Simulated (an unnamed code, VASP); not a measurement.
# ScAl3 in VASP and in the unnamed code

INCAR

```
ALGO = Fast
EDIFF = 1E-6
EDIFFG = -0.01
ENCUT = 600
GGA = PE
IBRION = 2
ISIF = 3
ISMEAR = 0
LASPH = T
LCHARG = F
LREAL = F
LWAVE = F
NELM = 80
NSW = 100
PREC = Accurate
SIGMA = 0.1
```

File KPOINTS:

```
k-points
0
Gamma
  12 12 16
```

The input POSCAR:

```
ScAl3
1.0
    5.6665458297      0.0000000000      0.0000000000
   -2.8332729148      4.9073726402      0.0000000000
    0.0000000000      0.0000000000      2.8671733390
Sc Al
1 3
Direct
    0.0000000000      0.0000000000      0.0000000000
    0.5000000000      0.0000000000      0.0000000000
    0.0000000000      0.5000000000      0.0000000000
    0.5000000000      0.5000000000      0.0000000000
```

Input for the unnamed code:

```yaml
crystal:
  lattice:
    - [5.6665458297, 0.0, 0.0]
    - [-2.8332729148, 4.9073726402, 0.0]
    - [0.0, 0.0, 2.867173339]
  atoms:
    - { symbol: Sc, position: [0.0, 0.0, 0.0] }
    - { symbol: Al, position: [0.5, 0.0, 0.0] }
    - { symbol: Al, position: [0.0, 0.5, 0.0] }
    - { symbol: Al, position: [0.5, 0.5, 0.0] }
basis:
  ecutwfc: 420
kpoints:
  mp_grid: { grid: [12, 12, 16] }
hamiltonian:
  xc: pbe
scf:
  occupations: { method: gaussian, width: 0.1 }
output:
  forces: true
  stress: true
  eigenvalues: true
  write_density: true
  write_potential: true
  elf: true
  volumetric_format: npy
relax:
  adjacent_minimum: "off"
  f_tol: 0.01
  max_steps: 80
  cell: { stress_tol: 0.05 }
```

Alike in both runs: task relaxation of cell and atoms; functional PBE; k mesh 12 × 12 × 16; occupations gaussian, width 0.1 eV; no spin polarisation.

|  | VASP | unnamed code |
| --- | --- | --- |
| version | VASP 6.6.1 | unnamed code |
| potentials or method | VASP PAW PBE potentials, release 64 (Sc_sv, Al) | scalar-relativistic, plane waves, PAW |
| plane-wave cutoff (eV) | 600 | 420 |
| valence electrons in the cell | 20 | 20 |

```tsv
	VASP	unnamed code	unnamed code less VASP
gap on the k mesh at the Fermi level, each at its own relaxed structure (eV)	none	none	-
relaxed volume (Å³/atom)	20.02	20.01	-0.016
relaxed length of the cell vector where the two differ most in proportion (Å)	5.685	5.683	-0.0015
```

A gap of «none» marks a metal or a gap that the smearing closes.

How long it took:

|  | VASP | unnamed code |
| --- | --- | --- |
| wall time | not given | 51 s |
| run on | 1 core | 1 thread |
| processor | Intel Xeon 8259CL | Intel Xeon Platinum 8259CL (Skylake/Cascade Lake) |
| launch command | `mpirun -np 1 vasp_std > vasp.out` | `dft run input.yaml --threads 1 --pin off --max-ram 2560MiB --backend cpu --events-out ev --progress --plain --runs-dir out` |

Each run was timed once on a shared host, so it is rough. The unnamed code's time covers its whole relaxation, of 4 steps. The unnamed code was a development build.
